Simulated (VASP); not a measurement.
# H10SO4 in VASP: notebook, part 2 of 2

VASP 6.6.1.

**5. Single point, r2SCAN**

Contents of POSCAR:

```
H10SO4
1.0
    5.4513620000      0.0000000000      0.0000000000
    0.0000000000      5.4513620000      0.0000000000
    0.0000000000      0.0000000000      5.4513620000
O H S
4 10 1
Direct
    0.9084151814      0.9298777076      0.5054516651
    0.7598651493      0.5178338918      0.9030954099
    0.4336714384      0.1386259067      0.7597367410
    1.0768318083      1.2220982573      0.1160627381
    0.7682116873      0.9713168929      0.6002536614
    0.9465891276      0.7761179683      0.5813042685
    0.6313468084      0.4129610178      0.8448347404
    0.7023015533      0.6371435249      1.0134531517
    0.3778872142      0.0216643107      0.6388311765
    0.3023648035      0.1650780117      0.8755426625
    0.9644378781      1.1238108935      0.2200734422
    0.9821582203      1.3251000392      0.0266172014
    0.1947219796      0.7648547280      0.1538514595
    0.3093722266      0.4776971333      0.3509031321
    0.3879397479      0.7026684341      0.2874877875
```

Contents of INCAR.step1:

```
SYSTEM = H10SO4
ALGO = Normal
EDIFF = 1E-4
ENCUT = 520
GGA = PE
ISMEAR = -1
LASPH = .True.
LCHARG = .False.
LREAL = Auto
LWAVE = .True.
NBANDS = 33
NELM = 80
PREC = Accurate
SIGMA = 0.02
```

Contents of INCAR.step2:

```
SYSTEM = H10SO4
ALGO = Normal
EDIFF = 1E-6
ENCUT = 520
ISIF = 2
ISMEAR = -1
ISTART = 1
LASPH = .True.
LCHARG = .True.
LELF = .True.
LMIXTAU = .True.
LREAL = Auto
LVHAR = .True.
LWAVE = .False.
METAGGA = R2SCAN
NBANDS = 33
NELM = 80
PREC = Accurate
SIGMA = 0.02
```

Contents of KPOINTS:

```
k-points
0
Gamma
  1 1 1
  0 0 0
```

Potentials or basis: VASP PAW PBE potentials, release 64 (O, H, S).

The run is started by

```sh
$ cat potpaw_PBE.64/O/POTCAR potpaw_PBE.64/H/POTCAR potpaw_PBE.64/S/POTCAR > POTCAR
$ cp INCAR.step1 INCAR
$ mpirun -np 1 vasp_gam > vasp.out
$ cp INCAR.step2 INCAR
$ mpirun -np 1 vasp_gam > vasp.out
```

OUTCAR:

```text
SYSTEM = H10SO4
   EDIFF = 1E-6
   ENCUT = 520
   ISIF = 2
   ISMEAR = -1
   ISTART = 1
   LASPH = .True.
   LREAL = Auto
   METAGGA = R2SCAN
   NELM = 80
   PREC = Accurate

 ion  position               nearest neighbor table
   1  0.908  0.930  0.505-   5 0.95   6 0.96
   2  0.760  0.518  0.903-   8 0.94   7 0.96
   3  0.434  0.139  0.760-  10 0.97   9 0.97
[... 253 lines left out ...]
  energy-cutoff  :      520.00
  volume of cell :      162.00
      direct lattice vectors                 reciprocal lattice vectors
     5.451362000  0.000000000  0.000000000     0.183440395  0.000000000  0.000000000
     0.000000000  5.451362000  0.000000000     0.000000000  0.183440395  0.000000000
     0.000000000  0.000000000  5.451362000     0.000000000  0.000000000  0.183440395

 POSITION                                       TOTAL-FORCE (eV/Angst)
 -----------------------------------------------------------------------------------
      4.95210      5.06910      2.75540         0.321262     -0.039964     -0.250358
      4.14230      2.82290      4.92310         1.805438     -0.400993     -1.434841
      2.36410      0.75570      4.14160         0.850613      0.152081     -0.316454
      0.41884      1.21074      0.63270         2.159016     -3.484946      2.723936
      4.18780      5.29500      3.27220        -1.012618      0.752799      0.434075
      5.16020      4.23090      3.16890         0.457642     -0.666891     -0.042442
      3.44170      2.25120      4.60550        -0.705992     -0.297666     -0.050532
      3.82850      3.47330      0.07334        -1.094845      0.690083      0.918152
      2.06000      0.11810      3.48250        -0.337171      0.000773     -0.126500
      1.64830      0.89990      4.77290        -0.529458     -0.263840      0.443971
      5.25750      0.67494      1.19970         0.863218      0.393923     -0.359259
      5.35410      1.77224      0.14510        -2.699779      2.834499     -2.219350
      1.06150      4.16950      0.83870        -0.347447     -0.137894     -0.099739
      1.68650      2.60410      1.91290        -0.146122      0.203496     -0.275241
      2.11480      3.83050      1.56720         0.416243      0.264541      0.654582
 -----------------------------------------------------------------------------------
    total drift:                               -0.004550     -0.003582      0.003977

  FREE ENERGIE OF THE ION-ELECTRON SYSTEM (eV)
  ---------------------------------------------------
  free  energy   TOTEN  =       -77.8465831235 eV

  energy  without entropy=      -77.8465831235  energy(sigma->0) =      -77.84658312
```

OUTCAR.step1:

```text
SYSTEM = H10SO4
   EDIFF = 1E-4
   ENCUT = 520
   GGA = PE
   ISMEAR = -1
   LASPH = .True.
[... 282 lines left out ...]
      1.06150      4.16950      0.83870        -0.494824     -0.089204     -0.202539
      1.68650      2.60410      1.91290        -0.230054      0.006222     -0.232592
      2.11480      3.83050      1.56720         0.682461      0.404915      0.717870
 -----------------------------------------------------------------------------------
    total drift:                                0.000346     -0.000506      0.002765

  FREE ENERGIE OF THE ION-ELECTRON SYSTEM (eV)
  ---------------------------------------------------
  free  energy   TOTEN  =       -68.9884146711 eV

  energy  without entropy=      -68.9884146711  energy(sigma->0) =      -68.98841467
```

OSZICAR.step1:

```text
N       E                     dE             d eps       ncg     rms          rms(c)
DAV:   1     0.306512614247E+03    0.30651E+03   -0.21176E+04    66   0.108E+03
DAV:   2    -0.437612210436E+02   -0.35027E+03   -0.34075E+03    91   0.271E+02
DAV:   3    -0.756647814784E+02   -0.31904E+02   -0.31683E+02    83   0.876E+01
DAV:   4    -0.761580711392E+02   -0.49329E+00   -0.49279E+00    84   0.120E+01
DAV:   5    -0.761640491337E+02   -0.59780E-02   -0.59774E-02    92   0.134E+00    0.191E+01
DAV:   6    -0.692562455030E+02    0.69078E+01   -0.20684E+01    84   0.241E+01    0.819E+00
DAV:   7    -0.690727285056E+02    0.18352E+00   -0.10332E+00    68   0.491E+00    0.550E+00
DAV:   8    -0.689907105780E+02    0.82018E-01   -0.28407E-01    84   0.313E+00    0.632E-01
DAV:   9    -0.689864109970E+02    0.42996E-02   -0.31012E-02    84   0.104E+00    0.303E-01
DAV:  10    -0.689884515694E+02   -0.20406E-02   -0.47544E-03    68   0.355E-01    0.141E-01
DAV:  11    -0.689884146711E+02    0.36898E-04   -0.51983E-04    84   0.135E-01
   1 F= -.68988415E+02 E0= -.68988415E+02  d E =-.457423E-12
```

It took 36 s on 1 thread of Intel Xeon 6975P-C (Granite Rapids), shared host; peak memory 0.24 GiB.

What came out:

```yaml
Free_energy: -77.8466 eV
Pressure: 3.2 GPa
Largest_force: 4.922 eV/Å
Band_gap_on_the_k_mesh: 4.77 eV
```

Forces in eV/Å, atoms in the order of the input:
```
O    0.321 -0.040 -0.250
O    1.805 -0.401 -1.435
O    0.851  0.152 -0.316
O    2.159 -3.485  2.724
H   -1.013  0.753  0.434
H    0.458 -0.667 -0.042
H   -0.706 -0.298 -0.051
H   -1.095  0.690  0.918
H   -0.337  0.001 -0.127
H   -0.529 -0.264  0.444
H    0.863  0.394 -0.359
H   -2.700  2.834 -2.219
H   -0.347 -0.138 -0.100
H   -0.146  0.203 -0.275
S    0.416  0.265  0.655
```

Stress tensor (GPa, compression positive):
```
 4.48 -3.15  0.48
-3.15  2.64 -0.15
 0.48 -0.15  2.43
```

Levels at points of the mesh, in eV from the valence-band top:
```csv
k point,band 16,band 17,band 18,band 19,band 20,band 21,band 22,band 23,band 24,band 25
"(0.00, 0.00, 0.00)",-1.44,-1.35,-1.17,-1.03,0.00,4.77,6.36,7.88,8.50,9.11
```

Caveat: the k points lie up to 1.15 Å⁻¹ apart; the PAW data sets were made with another functional, which shifts forces and pressure a little.
